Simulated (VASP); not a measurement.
SnSe2, 3 atoms in the cell. The cell holds a slab with vacuum, 3 atoms: a = 3.978 Å, b = 3.978 Å, c = 32.374 Å, α = 90.00°, β = 90.00°, γ = 120.00°. 

```yaml
Program: VASP 6.6.1
Task: single point
Functional: PBE
Dispersion: D3(BJ)
Potentials_or_basis: VASP PAW PBE potentials, release 64 (Se, Sn_d)
Cutoff: 400 eV
k_mesh: 9 × 9 × 1
Occupations: gaussian, width 0.02 eV
Spin: no spin polarisation
Dipole_correction: yes
Further_INCAR_settings: ALGO = Normal; EDIFF = 1e-06; NBANDS = 20; NELMDL = -8
```

Potentials or basis: VASP PAW PBE potentials, release 64 (Se, Sn_d).

Command:

```console
$ cat potpaw_PBE.64/Se/POTCAR potpaw_PBE.64/Sn_d/POTCAR > POTCAR
$ mpirun -np 1 vasp_std > vasp.out
```

Hardware: 1 thread of Intel(R) Xeon(R) Processor (Emerald Rapids) (shared host).

Q: How long does it take, and how much memory?

A: It took 3.5 min on 1 thread of Intel(R) Xeon(R) Processor (Emerald Rapids) (shared host), peak memory 0.4 GiB. Counts: scf iterations 23, k points 12.
